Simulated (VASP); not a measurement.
Wanted: the native input for a VASP 6.6.1 run.

```
Task                   : single point
Functional             : PBE
Potentials or basis    : VASP PAW PBE potentials, release 64 (In_d, Sb)
Cutoff                 : 500 eV
k mesh                 : 6 × 6 × 6
Occupations            : fermi-dirac, width 0.02 eV
Spin                   : no spin polarisation
Dipole correction      : no
Further INCAR settings : ALGO = Normal; EDIFF = 1e-06; NBANDS = 16
```

The structure of InSb lies in POSCAR:

```
InSb
1.0
    0.0679405161      3.2818632733      3.2818632733
    3.2818632733      0.0679405161      3.2818632733
    3.2818632733      3.2818632733      0.0679405161
In Sb
1 1
Direct
    0.0016855802      0.0016855802      0.0016855802
    0.2483144198      0.2483144198      0.2483144198
```

This cell differs from its parent crystal: epitaxial 111 strain -2.0%.

One way to write it, as run:

INCAR

```
ALGO = Normal
EDIFF = 1E-6
ENCUT = 500
GGA = PE
GGA_COMPAT = False
ISIF = 2
ISMEAR = -1
LASPH = True
LCHARG = True
LELF = True
LREAL = False
LVHAR = True
LWAVE = False
NBANDS = 16
NELM = 120
PREC = Accurate
SIGMA = 0.02
```

KPOINTS

```
k-points
0
Gamma
  6 6 6
```

Potentials or basis: VASP PAW PBE potentials, release 64 (In_d, Sb).

Launch:

```sh
$ cat potpaw_PBE.64/In_d/POTCAR potpaw_PBE.64/Sb/POTCAR > POTCAR
$ mpirun -np 1 vasp_std > vasp.out
```

Results of the run:

| Property | Result |
| --- | --- |
| Pressure | 2.8 GPa |
| Largest force | 0.027 eV/Å |
| Band gap on the k mesh | zero (filled and empty bands touch) |

Caveat: the cell differs from its parent crystal (epitaxial 111 strain -2.0%); semilocal functionals underestimate gaps, and a narrow one can read as zero; spin-orbit coupling is left out, which moves the levels of the heavy elements.

Run time: 25 s on 1 thread of Intel(R) Xeon(R) Platinum 8375C CPU @ 2.90GHz (Ice Lake) (shared host), peak memory 0.21 GiB.
